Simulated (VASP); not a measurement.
# KMgF3 in VASP: notebook

The runs below take KMgF3 through single point, with HSE06.

Everything below comes from runs of VASP 6.6.1. Logs are shortened: lines on timing, memory, paths and dates and some standing lists are left out, and cuts for length are marked.

### Step 1. The cell of the first run

It takes space group P4/mmm (No. 123, tetragonal). Conventional cell: a = 3.980 Å, b = 3.980 Å, c = 3.960 Å, α = 90.00°, β = 90.00°, γ = 90.00°. Within 3.7 Å of K (site symmetry 4/mmm) lie 12 F at 2.81 Å and 8 Mg at 3.44 Å. Mg (site symmetry 4/mmm) has 6 F at 1.98 to 1.99 Å within 2.6 Å. Within 2.6 Å of F (site symmetry 4/mmm) lie 2 Mg at 1.98 Å. Within 2.6 Å of F (site symmetry mmm) lie 2 Mg at 1.99 Å.

### Step 2. Single point, HSE06 (uniaxial z strain -0.5%)

POSCAR reads:

```
KMgF3
1.0
    3.9802385405      0.0000000000      0.0000000000
    0.0000000000      3.9802385405      0.0000000000
    0.0000000000      0.0000000000      3.9603373478
K Mg F
1 1 3
Direct
    0.0000000000      0.0000000000      0.0000000000
    0.5000000000      0.5000000000      0.5000000000
    0.5000000000      0.5000000000      0.0000000000
    0.5000000000      0.0000000000      0.5000000000
    0.0000000000      0.5000000000      0.5000000000
```

INCAR.step1 reads:

```
PREC = Accurate
ENCUT = 520
EDIFF = 1E-5
ISMEAR = 0
SIGMA = 0.01
LREAL = F
LASPH = T
NELM = 60
ALGO = Normal
ISIF = 2
LWAVE = T
LCHARG = F
GGA = PE
NBANDS = 24
```

INCAR.step2 reads:

```
PREC = Accurate
ENCUT = 520
EDIFF = 1E-7
ISMEAR = 0
SIGMA = 0.01
LREAL = F
LASPH = T
NELM = 60
ALGO = Normal
ISIF = 2
LWAVE = F
LCHARG = F
GGA = PE
LHFCALC = T
HFSCREEN = 0.2079
PRECFOCK = Fast
ISTART = 1
NBANDS = 24
```

KPOINTS reads:

```
Automatic mesh
0
Gamma
  4 4 4
```

Potentials or basis: VASP PAW PBE potentials, release 64 (K_sv, Mg, F).

On the command line:

```sh
$ cat potpaw_PBE.64/K_sv/POTCAR potpaw_PBE.64/Mg/POTCAR potpaw_PBE.64/F/POTCAR > POTCAR
$ cp INCAR.step1 INCAR
$ mpirun -np 1 vasp_std > vasp.out
$ cp INCAR.step2 INCAR
$ mpirun -np 1 vasp_std > vasp.out
```

OUTCAR:

```text
PREC = Accurate
   ENCUT = 520
   EDIFF = 1E-7
   ISMEAR = 0
   LREAL = F
   LASPH = T
   NELM = 60
   ISIF = 2
   GGA = PE
   LHFCALC = T
   HFSCREEN = 0.2079
   PRECFOCK = Fast
   ISTART = 1

 ion  position               nearest neighbor table
   1  0.000  0.000  0.000-   4 2.81   5 2.81   4 2.81   5 2.81   5 2.81   5 2.81   4 2.81   4 2.81
                             3 2.81   3 2.81   3 2.81   3 2.81   2 3.44   2 3.44   2 3.44   2 3.44
   2  0.500  0.500  0.500-   3 1.98   3 1.98   5 1.99   4 1.99   4 1.99   5 1.99   1 3.44   1 3.44
                             1 3.44   1 3.44   1 3.44   1 3.44   1 3.44   1 3.44
   3  0.500  0.500  0.000-   2 1.98   2 1.98   1 2.81   1 2.81   1 2.81   1 2.81
   4  0.500  0.000  0.500-   2 1.99   2 1.99   1 2.81   1 2.81   1 2.81   1 2.81
   5  0.000  0.500  0.500-   2 1.99   2 1.99   1 2.81   1 2.81   1 2.81   1 2.81

  LATTYP: Found a simple tetragonal cell.
 ALAT       =     3.9802385405
 C/A-ratio  =     0.9950000000

  Lattice vectors:

 A1 = (   3.9802385405,   0.0000000000,   0.0000000000)
 A2 = (   0.0000000000,   3.9802385405,   0.0000000000)
 A3 = (   0.0000000000,   0.0000000000,   3.9603373478)

Analysis of symmetry for initial positions (statically):
=====================================================================
 Subroutine PRICEL returns:
 Original cell was already a primitive cell.

 Routine SETGRP: Setting up the symmetry group for a
 simple tetragonal supercell.

 Subroutine GETGRP returns: Found 16 space group operations
 (whereof 16 operations were pure point group operations)
 out of a pool of 16 trial point group operations.

The static configuration has the point symmetry D_4h.

Analysis of symmetry for dynamics (positions and initial velocities):
=====================================================================
 Subroutine PRICEL returns:
 Original cell was already a primitive cell.

 Routine SETGRP: Setting up the symmetry group for a
 simple tetragonal supercell.

 Subroutine GETGRP returns: Found 16 space group operations
 (whereof 16 operations were pure point group operations)
 out of a pool of 16 trial point group operations.

The dynamic configuration has the point symmetry D_4h.

 Subroutine INISYM returns: Found 16 space group operations
 (whereof 16 operations are pure point group operations),
 and found     1 'primitive' translations

----------------------------------------------------------------------------------------

                                     Primitive cell

  volume of cell :      62.7408

  direct lattice vectors                    reciprocal lattice vectors
     3.980238540  0.000000000  0.000000000     0.251241223  0.000000000  0.000000000
     0.000000000  3.980238540  0.000000000     0.000000000  0.251241223  0.000000000
     0.000000000  0.000000000  3.960337348     0.000000000  0.000000000  0.252503742

  length of vectors
     3.980238540  3.980238540  3.960337348     0.251241223  0.251241223  0.252503742

  position of ions in fractional coordinates (direct lattice)
     0.000000000  0.000000000  0.000000000
     0.500000000  0.500000000  0.500000000
     0.500000000  0.500000000  0.000000000
     0.500000000  0.000000000  0.500000000
     0.000000000  0.500000000  0.500000000

  ion indices of the primitive-cell ions
   primitive index   ion index
                 1           1
                 2           2
                 3           3
                 4           4
                 5           5

----------------------------------------------------------------------------------------

 KPOINTS: Automatic mesh

Automatic generation of k-mesh.
 Grid dimensions read from file:
 generate k-points for:    4    4    4

 Generating k-lattice:

  Cartesian coordinates                     Fractional coordinates (reciprocal lattice)
     0.062810306  0.000000000  0.000000000     0.250000000  0.000000000  0.000000000
     0.000000000  0.062810306  0.000000000     0.000000000  0.250000000  0.000000000
     0.000000000  0.000000000  0.063125936     0.000000000  0.000000000  0.250000000

  Length of vectors
     0.062810306  0.062810306  0.063125936

  Shift w.r.t. Gamma in fractional coordinates (k-lattice)
     0.000000000  0.000000000  0.000000000

 Subroutine IBZKPT returns following result:
 ===========================================

 Found     18 irreducible k-points:

 Following reciprocal coordinates:
            Coordinates               Weight
  0.000000  0.000000  0.000000      1.000000
  0.250000  0.000000  0.000000      4.000000
  0.500000  0.000000  0.000000      2.000000
  0.250000  0.250000  0.000000      4.000000
  0.500000  0.250000  0.000000      4.000000
  0.500000  0.500000  0.000000      1.000000
[... 10 lines left out ...]
  0.500000  0.250000  0.500000      4.000000
  0.500000  0.500000  0.500000      1.000000
   k-points           NKPTS =     18   k-points in BZ     NKDIM =     64   number of bands    NBANDS=     24
   number of dos      NEDOS =    301   number of ions     NIONS =      5
   total plane-waves  NPLWV =  27000
   dimension x,y,z NGX =    30 NGY =   30 NGZ =   30
   dimension x,y,z NGXF=    60 NGYF=   60 NGZF=   60
   ions per type =               1   1   3
   NGX,Y,Z   is equivalent  to a cutoff of  12.53, 12.53, 12.59 a.u.
   NGXF,Y,Z  is equivalent  to a cutoff of  25.06, 25.06, 25.19 a.u.
 SYSTEM =  unknown system
   PREC   = accura    normal or accurate (medium, high low for compatibility)
   ISTART =      1    job   : 0-new  1-cont  2-samecut
   ICHARG =      0    charge: 1-file 2-atom 10-const
   ISPIN  =      1    spin polarized calculation?
   LNONCOLLINEAR =      F non collinear calculations
   LSORBIT =      F    spin-orbit coupling
   LASPH  =      T    aspherical Exc in radial PAW
   ENCUT  =  520.0 eV  38.22 Ry    6.18 a.u.   7.40  7.40  7.36*2*pi/ulx,y,z
   NELM   =     60;   NELMIN=  2; NELMDL=  0     # of ELM steps
   EDIFF  = 0.1E-06   stopping-criterion for ELM
   LREAL  =      F    real-space projection
   EDIFFG = 0.1E-05   stopping-criterion for IOM
   NSW    =      0    number of steps for IOM
   IBRION =     -1    ionic relax: 0-MD 1-quasi-New 2-CG
   NFREE  =      0    steps in history (QN), initial steepest desc. (CG)
   ISIF   =      2    stress and relaxation
   ISYM   =      3    0-nonsym 1-usesym 2-fastsym
   POTIM  = 0.5000    time-step for ionic-motion
   TEBEG  =    0.0;   TEEND  =   0.0 temperature during run
   PSTRESS=    0.0 pullay stress
   NELECT =      32.0000    total number of electrons
   NUPDOWN=      -1.0000    fix difference up-down
   EMIN   =  10.00;   EMAX   =-10.00  energy-range for DOS
   EFERMI =   0.00;   METHOD = LEGACY
   ISMEAR =     0;   SIGMA  =   0.01  broadening in eV -4-tet -1-fermi 0-gaus
   EFERMI_NEDOS =   21; number of points for ismear=-14 and -15
   IALGO  =     38    algorithm
   IMIX   =      1    mixing-type and parameters
     AMIX     =   0.40;   BMIX     =  1.00
     AMIX_MAG =   1.60;   BMIX_MAG =  1.00
  volume/ion in A,a.u.               =      12.55        84.68
  Fermi-wavevector in a.u.,A,eV,Ry     =   1.308001  2.471763 23.277748  1.710866
  Thomas-Fermi vector in A             =   2.438697
   LORBIT       =      0    0 simple, 1 ext, 2 COOP (PROOUT), +10 PAW based schemes
   GGA     = PE    functional components
   LHFCALC =     T    Hartree Fock is set to
   PRECFOCK=fast      Normal, Fast or Accurate (Low or Medium for compatibility)
   ENCUT4O =  -1.0   cutoff for four orbital integrals eV
   NKREDX  =     1    reduce k-point grid by
   NKREDY  =     1    reduce k-point grid by
   NKREDZ  =     1    reduce k-point grid by
   AEXX    =    0.2500 exact exchange contribution
   HFSCREEN=    0.2079 screening length (either q_TF or 0.3 A-1)
   HFSCREENC=   0.2079 screening length for correlation (either q_TF or 0.3 A-1)
   ENCUTFOCK=  -1.0 apply spherical cutoff to Coloumb kernel
   IVDW    =     0    specifies the selected vdW correction
   LEPSILON=     F    determine dielectric tensor
   LRPA    =     F    only Hartree local field effects (RPA)
 non-spin polarized calculation
 Gauss-broadening in eV      SIGMA  =   0.01
  energy-cutoff  :      520.00
  volume of cell :       62.74
 maximum number of plane-waves:      1743
 NGX is ok and might be reduce to    30

 number of electron      31.9999960 magnetization

 Free energy of the ion-electron system (eV)
  ---------------------------------------------------
  ext. energy  EPLUGINS =         0.00000000
  ---------------------------------------------------
  free energy    TOTEN  =       -29.53327664 eV

  energy without entropy =      -29.53327664  energy(sigma->0) =      -29.53327664

 E-fermi :  -3.1465     XC(G=0):  -7.9871

 val. band max:       -3.2599184307   @ k =   0.5000   0.5000   0.5000
 cond. band min:       6.3470489251   @ k =   0.0000   0.0000   0.0000
 fundamental gap:      9.6069673557
 Fermi energy:        -3.1465042887

 k-point     1 :       0.0000    0.0000    0.0000
  band No.  band energies     occupation
      1     -30.3187      2.00000
      2     -24.9705      2.00000
      3     -24.2915      2.00000
      4     -24.2774      2.00000
      5     -12.4707      2.00000
      6     -12.4707      2.00000
[... 16 lines left out ...]
     23      13.2736      0.00000
     24      16.4023      0.00000

 k-point     2 :       0.2500    0.0000    0.0000
  band No.  band energies     occupation
      1     -30.3023      2.00000
      2     -24.9061      2.00000
      3     -24.3613      2.00000
      4     -24.2827      2.00000
      5     -12.4524      2.00000
      6     -12.4377      2.00000
[... 16 lines left out ...]
     23      13.2828      0.00000
     24      16.0625      0.00000

 k-point     3 :       0.5000    0.0000    0.0000
  band No.  band energies     occupation
      1     -30.2858      2.00000
      2     -24.8174      2.00000
      3     -24.4658      2.00000
      4     -24.2783      2.00000
      5     -12.4344      2.00000
      6     -12.4041      2.00000
[... 16 lines left out ...]
     23      13.8797      0.00000
     24      14.7213      0.00000
[... 352 lines left out ...]
 k-point    17 :       0.5000    0.2500    0.5000
  band No.  band energies     occupation
      1     -30.2549      2.00000
      2     -24.5065      2.00000
      3     -24.4950      2.00000
      4     -24.4782      2.00000
      5     -12.6105      2.00000
      6     -12.6058      2.00000
[... 16 lines left out ...]
     23      13.6874      0.00000
     24      13.7208      0.00000

 k-point    18 :       0.5000    0.5000    0.5000
  band No.  band energies     occupation
      1     -30.2476      2.00000
      2     -24.4961      2.00000
      3     -24.4676      2.00000
      4     -24.4676      2.00000
      5     -12.6765      2.00000
      6     -12.6700      2.00000
[... 16 lines left out ...]
     23      14.4526      0.00000
     24      14.4600      0.00000

------------------------ aborting loop because EDIFF is reached ----------------------------------------

  FORCE on cell =-STRESS in cart. coord.  units (eV):
  Direction    XX          YY          ZZ          XY          YZ          ZX
  --------------------------------------------------------------------------------------
  -------------------------------------------------------------------------------------
  Total        0.6001823      0.6001823      0.8089989      0.0000000     -0.0000000      0.0000000
  in kB       15.3265142     15.3265142     20.6589459      0.0000000     -0.0000000      0.0000000
  external PRESSURE =      17.1039914 kB  Pullay stress =       0.0000000 kB

 VOLUME and BASIS-vectors are now :
 -----------------------------------------------------------------------------
  energy-cutoff  :      520.00
  volume of cell :       62.74
      direct lattice vectors                 reciprocal lattice vectors
     3.980238540  0.000000000  0.000000000     0.251241223  0.000000000  0.000000000
     0.000000000  3.980238540  0.000000000     0.000000000  0.251241223  0.000000000
     0.000000000  0.000000000  3.960337348     0.000000000  0.000000000  0.252503742

 POSITION                                       TOTAL-FORCE (eV/Angst)
 -----------------------------------------------------------------------------------
      0.00000      0.00000      0.00000         0.000000      0.000000      0.000000
      1.99012      1.99012      1.98017         0.000000      0.000000      0.000000
      1.99012      1.99012      0.00000         0.000000      0.000000      0.000000
      1.99012      0.00000      1.98017         0.000000      0.000000      0.000000
      0.00000      1.99012      1.98017         0.000000      0.000000      0.000000
 -----------------------------------------------------------------------------------
    total drift:                                0.000146     -0.000278     -0.000256

  FREE ENERGIE OF THE ION-ELECTRON SYSTEM (eV)
  ---------------------------------------------------
  free  energy   TOTEN  =       -29.5332766400 eV

  energy  without entropy=      -29.5332766400  energy(sigma->0) =      -29.53327664
```

It took 12 min on 1 thread of AMD EPYC 9R14 (Zen 4), shared host; peak memory 0.27 GiB.

Results:

- Free energy: -29.5333 eV
- Pressure: 1.7 GPa
- Band gap on the k mesh: 9.61 eV (least direct gap 9.91 eV)

Stress tensor (GPa, compression positive):
```
1.53 0.00 0.00
0.00 1.53 0.00
0.00 0.00 2.07
```

Levels at points of the mesh, in eV from the valence-band top:
```
           k point  band 13  band 14  band 15  band 16  band 17  band 18  band 19  band 20
(0.00, 0.00, 0.00)    -0.67    -0.31    -0.31    -0.31     9.61    12.40    12.43    14.74
(0.50, 0.00, 0.00)    -0.90    -0.90    -0.54    -0.54    12.47    12.91    13.53    15.43
(0.50, 0.50, 0.00)    -1.08    -0.95    -0.95    -0.02    13.44    14.16    15.10    15.10
(0.00, 0.00, 0.50)    -0.93    -0.91    -0.54    -0.54    12.49    12.92    13.57    15.44
(0.50, 0.00, 0.50)    -1.09    -0.92    -0.92    -0.02    13.45    14.19    15.11    15.13
(0.50, 0.50, 0.50)    -1.10     0.00     0.00     0.00    12.89    12.89    12.89    16.41
```

Caveat: the cell differs from its parent crystal (uniaxial z strain -0.5%); the PAW data sets were made with another functional, which shifts forces and pressure a little. A k mesh can miss the band edges.

### Step 3. Single point, HSE06 (shear xy strain +1.0%)

Changes to POSCAR since step 2:

```diff
@@ -2,5 +2,5 @@
 1.0
-    3.9802385405      0.0000000000      0.0000000000
-    0.0000000000      3.9802385405      0.0000000000
-    0.0000000000      0.0000000000      3.9603373478
+    3.9802385405      0.0199011927      0.0000000000
+    0.0199011927      3.9802385405      0.0000000000
+    0.0000000000      0.0000000000      3.9802385405
 K Mg F
```

INCAR.step1 reads:

```
PREC = Accurate
ENCUT = 520
EDIFF = 1E-5
ISMEAR = 0
SIGMA = 0.01
LREAL = F
LASPH = T
NELM = 80
ALGO = Normal
ISIF = 2
LWAVE = T
LCHARG = F
NBANDS = 24
GGA = PE
```

INCAR.step2 reads:

```
PREC = Accurate
ENCUT = 520
EDIFF = 1E-6
ISMEAR = 0
SIGMA = 0.01
LREAL = F
LASPH = T
NELM = 80
ALGO = Normal
ISIF = 2
LWAVE = F
LCHARG = F
GGA = PE
LHFCALC = T
HFSCREEN = 0.2079
PRECFOCK = Fast
NBANDS = 24
ISTART = 1
```

KPOINTS reads:

```
regular mesh
0
Gamma
  4 4 4
```

Potentials or basis: VASP PAW PBE potentials, release 64 (K_sv, Mg, F).

On the command line:

```sh
$ cat potpaw_PBE.64/K_sv/POTCAR potpaw_PBE.64/Mg/POTCAR potpaw_PBE.64/F/POTCAR > POTCAR
$ cp INCAR.step1 INCAR
$ mpirun -np 1 vasp_std > vasp.out
$ cp INCAR.step2 INCAR
$ mpirun -np 1 vasp_std > vasp.out
```

Wall time 13 min (1 thread of AMD EPYC 9R14 (Zen 4), shared host); peak memory 0.28 GiB.

The run converged. Its results:

| Property | Result |
| --- | --- |
| Free energy | -29.5360 eV |
| Pressure | 1.3 GPa |
| Band gap on the k mesh | 9.56 eV (least direct gap 9.85 eV) |

Stress tensor (GPa, compression positive):
```
 1.30 -0.50  0.00
-0.50  1.30  0.00
 0.00  0.00  1.30
```

Levels at points of the mesh, in eV from the valence-band top:
```csv
k point,band 14,band 15,band 16,band 17,band 18,band 19
"(0.00, 0.00, 0.00)",-0.32,-0.31,-0.29,9.56,12.40,12.40
"(0.50, 0.00, 0.00)",-0.90,-0.54,-0.54,12.44,12.85,13.52
"(0.50, 0.50, 0.00)",-0.93,-0.92,-0.02,13.41,14.15,15.05
"(0.00, 0.00, 0.50)",-0.90,-0.57,-0.50,12.44,12.85,13.52
"(0.50, 0.00, 0.50)",-0.93,-0.93,-0.02,13.41,14.15,15.06
"(0.50, 0.50, 0.50)",-0.01,0.00,0.00,12.83,12.86,12.89
```

Caveat: the cell differs from its parent crystal (shear xy strain +1.0%); the PAW data sets were made with another functional, which shifts forces and pressure a little. A k mesh can miss the band edges.
